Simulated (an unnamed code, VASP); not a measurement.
**Two plane-wave programs on Na**

File INCAR:

```
PREC = Accurate
ENCUT = 500
EDIFF = 1E-6
ISMEAR = -1
SIGMA = 0.15
LREAL = False
LASPH = True
NELM = 120
ALGO = Normal
ISIF = 2
LWAVE = False
LCHARG = False
GGA = PS
NBANDS = 14
GGA_COMPAT = False
```

File KPOINTS:

```
Automatic mesh
0
Gamma
  9 9 5
```

The input POSCAR:

```
Na
1.0
    3.6098557203      0.0000000000      0.0000000000
   -1.8049278602      3.1262270491      0.0000000000
    0.0000000000      0.0000000000      5.8972795601
Na
2
Direct
    0.3333333333      0.6666666667      0.2500000000
    0.6666666667      0.3333333333      0.7500000000
```

Input for the unnamed code:

```yaml
crystal:
  lattice:
    - [3.6098557203111015, 0.0, 0.0]
    - [-1.8049278601555507, 3.12622704905067, 0.0]
    - [0.0, 0.0, 5.8972795600728745]
  atoms:
    - { symbol: Na, position: [0.3333333333333333, 0.6666666666666666, 0.25] }
    - { symbol: Na, position: [0.6666666666666666, 0.3333333333333333, 0.75] }
basis:
  ecutwfc: 550.0
kpoints:
  mp_grid:
    grid: [9, 9, 5]
hamiltonian:
  xc: pbesol
scf:
  occupations:
    method: fermi_dirac
    width: 0.15
output:
  stress: true
```

Alike in both runs: task single point; functional PBEsol; k mesh 9 × 9 × 5; occupations fermi-dirac, width 0.15 eV; no spin polarisation.

|  | VASP | unnamed code |
| --- | --- | --- |
| version | VASP 6.6.1 | unnamed code |
| potentials or method | VASP PAW PBE potentials, release 64 (Na_pv), cutoff 500 eV | plane waves, PAW |
| valence electrons in the cell | 14 | 18 |

```tsv
	VASP	unnamed code	unnamed code less VASP
pressure (GPa)	0.8	0.8	+0.01
traceless stress, the component that is largest in VASP (GPa)	0.19	0.19	+0.001
```

VASP's potentials were made for PBE, not for PBEsol. The functional is the same, so the differences come from potentials, cutoffs and numerics. VASP's potentials hold 14 valence electrons a cell and the unnamed code's 18, so a difference there can come from the potentials and not from the codes.
